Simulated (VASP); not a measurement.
# In2GeO2 (I4/mmm) in VASP: further runs, part 2 of 2

VASP 6.6.1. Earlier steps stand in the parts before.

## (4) Relaxation of cell and atoms, PBE

Contents of INCAR:

```
PREC     = Accurate       # precision mode
ENCUT    = 600            # plane-wave cutoff, eV
EDIFF    = 1E-6           # SCF threshold, eV
ISMEAR   = 0              # smearing method
SIGMA    = 0.1            # smearing width, eV
LREAL    = False          # projectors in reciprocal space
LASPH    = True           # aspherical terms in the spheres
NELM     = 60             # most SCF steps
ALGO     = Normal         # electronic algorithm
ISIF     = 3              # what is computed and relaxed
LWAVE    = False          # write WAVECAR
LCHARG   = False          # write CHGCAR
GGA      = PE             # functional
IBRION   = 2              # ionic algorithm
NSW      = 90             # ionic steps
EDIFFG   = -0.04          # ionic threshold
```

Contents of KPOINTS:

```
Automatic mesh
0
Gamma
  6 6 6
```

Contents of POSCAR:

```
In2GeO2
1.0
   -2.1123033000      2.1123033000      4.9812028500
    2.1123033000     -2.1123033000      4.9812028500
    2.1123033000      2.1123033000     -4.9812028500
In Ge O
2 1 2
Direct
    0.3750000000      0.3750000000      0.0000000000
    0.6250000000      0.6250000000      0.0000000000
    0.0000000000      0.0000000000      0.0000000000
    0.7500000000      0.2500000000      0.5000000000
    0.2500000000      0.7500000000      0.5000000000
```

The run is started by

```sh
cat potpaw_PBE.64/In_d/POTCAR potpaw_PBE.64/Ge_d/POTCAR potpaw_PBE.64/O/POTCAR > POTCAR
mpirun -np 1 vasp_std > vasp.out
```

Run time: 41 min. Hardware: 1 thread of Intel Xeon Platinum 8259CL at 2.50GHz (Skylake/Cascade Lake), shared host; peak memory 0.41 GiB.

The run converged. Its results:

| Item | Value |
| --- | --- |
| Free energy | -22.7150 eV |
| Relaxed volume | 17.79 Å³/atom |
| Relaxed cell | a = 6.704 Å, b = 6.704 Å, c = 6.704 Å, α = 147.01°, β = 147.01°, γ = 47.34° |
| Space group after relaxing (to 0.1 Å) | I4/mmm (No. 139) |
| Energy gained by relaxing | 319.3 meV/atom |
| Ionic steps | 21 |
| Pressure after relaxing | 0.1 GPa |
| Largest force after relaxing | 0.007 eV/Å |
| Band gap on the k mesh | zero (bands 26 and 27 overlap by 2.31 eV) |

Forces on the atoms (eV/Å):
```
In   0.000  0.000  0.007
In   0.000  0.000 -0.007
Ge   0.000  0.000  0.000
O    0.000  0.000  0.000
O    0.000  0.000  0.000
```

Stress tensor (GPa, compression positive):
```
 0.13  0.00  0.00
 0.00  0.13  0.00
 0.00  0.00 -0.05
```

The path:
| step | energy change (eV) | largest force (eV/Å) | pressure (GPa) | volume (Å³) |
| --- | --- | --- | --- | --- |
| 1 | 0.0000 | 4.7973 | -7.13 | 88.90 |
| 2 | -1.4488 | 0.2520 | 4.03 | 78.91 |
| 3 | -1.4561 | 0.0603 | 2.50 | 79.58 |
| 4 | -1.4558 | 0.0255 | 2.89 | 79.40 |
| 5 | -1.5143 | 0.1105 | -0.26 | 82.27 |
| 6 | -1.5198 | 0.2213 | -1.87 | 83.87 |
| 7 | -1.5510 | 0.0956 | -0.38 | 83.47 |
| 8 | -1.5593 | 0.0248 | 0.80 | 83.11 |
| 9 | -1.5593 | 0.0327 | 0.85 | 83.08 |
| 10 | -1.5647 | 0.1200 | 0.00 | 84.27 |
| 11 | -1.5657 | 0.2455 | -0.72 | 85.19 |
| 12 | -1.5676 | 0.2657 | -0.76 | 85.50 |
| 13 | -1.5715 | 0.3008 | -0.90 | 86.15 |
| 14 | -1.5786 | 0.3685 | -1.10 | 87.42 |
| 15 | -1.5833 | 0.3819 | -1.22 | 89.83 |
| 16 | -1.5835 | 0.3841 | -1.09 | 88.23 |
| 17 | -1.5941 | 0.1575 | 0.02 | 88.19 |
| 18 | -1.5947 | 0.0912 | 0.34 | 88.17 |
| 19 | -1.5947 | 0.0827 | 0.36 | 88.17 |
| 20 | -1.5958 | 0.0496 | 0.25 | 88.46 |
| 21 | -1.5966 | 0.0070 | 0.07 | 88.96 |

Final structure:
```
CELL_PARAMETERS angstrom
-1.90321 1.90321 6.13994
1.90321 -1.90321 6.13994
1.90321 1.90321 -6.13994
ATOMIC_POSITIONS crystal
In 0.33954 0.33954 0.00000
In 0.66046 0.66046 0.00000
Ge 0.00000 0.00000 0.00000
O 0.75000 0.25000 0.50000
O 0.25000 0.75000 0.50000
```

Levels at points of the mesh, in eV from the Fermi level:
```csv
k point,band 23,band 24,band 25,band 26,band 27,band 28,band 29,band 30
"(0.00, 0.00, 0.00)",-1.95,-1.95,-0.73,-0.50,1.15,1.15,3.16,3.40
"(0.50, 0.00, 0.00)",-3.36,-3.35,-2.98,0.11,0.41,2.27,3.76,5.47
"(0.50, 0.50, 0.00)",-1.92,-1.40,-1.30,-1.30,-0.99,0.21,1.30,3.22
"(0.50, 0.50, 0.50)",-2.15,-1.94,-1.94,1.07,1.50,1.50,3.55,5.34
```

Caveat: a cell axis changed by over 15 % at a fixed basis, so the end point is rough; spin-orbit coupling is left out, which moves the levels of the heavy elements.

## (5) Single point, PBE

This run uses another cell than the first one, of 17.47 Å³/atom.

Contents of INCAR:

```
SYSTEM = In2GeO2
ALGO = Normal
EDIFF = 1E-6
ENCUT = 520
GGA = PE
ISIF = 2
ISMEAR = 0
LASPH = .True.
LCHARG = .False.
LREAL = .False.
LWAVE = .False.
NBANDS = 34
NELM = 60
PREC = Accurate
SIGMA = 0.1
```

Contents of KPOINTS:

```
k-points
0
Gamma
  14 14 14
  0 0 0
```

Contents of POSCAR:

```
In2GeO2
1.0
   -1.9132829899      1.9132829899      5.9651439434
    1.9132829899     -1.9132829899      5.9651439434
    1.9132829899      1.9132829899     -5.9651439434
In Ge O
2 1 2
Direct
    0.3421260178      0.3421260178      0.0000000000
    0.6578739822      0.6578739822      0.0000000000
    0.0000000000      0.0000000000      0.0000000000
    0.7500000000      0.2500000000      0.5000000000
    0.2500000000      0.7500000000      0.5000000000
```

The run is started by

```sh
cat potpaw_PBE.64/In_d/POTCAR potpaw_PBE.64/Ge_d/POTCAR potpaw_PBE.64/O/POTCAR > POTCAR
mpirun -np 1 vasp_std > vasp.out
```

Run time: 29 min. Hardware: 1 thread of Intel Xeon Platinum 8259CL at 2.50GHz (Skylake/Cascade Lake), shared host; peak memory 0.83 GiB.

The run converged. Its results:

| Quantity | Value |
| --- | --- |
| Free energy | -22.7203 eV |
| Pressure | 0.2 GPa |
| Largest force | 0.042 eV/Å |
| Band gap on the k mesh | zero (bands 26 and 27 overlap by 2.24 eV) |

Forces on the atoms (eV/Å):
```
In   0.000  0.000  0.042
In   0.000  0.000 -0.042
Ge   0.000  0.000  0.000
O    0.000  0.000  0.000
O    0.000  0.000  0.000
```

Stress tensor (GPa, compression positive):
```
0.30 0.00 0.00
0.00 0.30 0.00
0.00 0.00 0.01
```

Levels at points of the mesh, in eV from the Fermi level:
| k point | band 22 | band 23 | band 24 | band 25 | band 26 | band 27 | band 28 | band 29 | band 30 | band 31 |
| --- | --- | --- | --- | --- | --- | --- | --- | --- | --- | --- |
| (0.00, 0.00, 0.00) | -2.21 | -1.99 | -1.99 | -0.64 | -0.26 | 1.07 | 1.07 | 3.05 | 3.28 | 6.11 |
| (0.50, 0.00, 0.00) | -3.44 | -3.38 | -3.37 | -2.94 | 0.23 | 0.63 | 2.25 | 3.92 | 5.58 | 6.37 |
| (0.50, 0.50, 0.00) | -4.14 | -1.93 | -1.53 | -1.35 | -1.35 | -0.87 | 0.27 | 1.51 | 3.34 | 5.58 |
| (0.50, 0.50, 0.50) | -3.51 | -2.20 | -1.98 | -1.98 | 0.94 | 1.48 | 1.48 | 3.71 | 5.31 | 5.75 |

Caveat: spin-orbit coupling is left out, which moves the levels of the heavy elements.

## (6) The runs side by side

```csv
task,cell,k mesh,cutoff (eV),gap on the mesh (eV),pressure (GPa),largest force (eV/Å)
single point,"a = 5.808 Å, angles 137.3, 137.3, 61.9°, 5 atoms, atomic positions A",6 × 6 × 6,520,none,-7.1,4.80
single point,"a = 6.778 Å, angles 147.5, 147.5, 46.7°, 5 atoms, atomic positions B",6 × 6 × 6,520,none,0.3,0.04
relaxation of cell and atoms,"relaxed from a = 5.808 Å, angles 137.3, 137.3, 61.9°, 5 atoms, atomic positions A",6 × 6 × 6,600,none,0.1,0.01
single point,"a = 6.550 Å, angles 146.0, 146.0, 48.8°, 5 atoms, atomic positions C",14 × 14 × 14,520,none,0.2,0.04
```

Alike in all rows: level PBE; potentials or basis VASP PAW PBE potentials, release 64 (In_d, Ge_d, O); no spin polarisation; smearing gaussian 0.1 eV.

Caveats: spin-orbit coupling is left out, which moves the levels of the heavy elements; the stress differs along the axes, from -12 to 3 GPa (at least some runs); forces of over 1 eV/Å act on the atoms, so gaps and moduli don't describe the material at rest (at least some runs); a cell axis changed by over 15 % at a fixed basis, so the end point is rough (at least some runs).

Absolute energies hang on the potentials; compare differences alone.
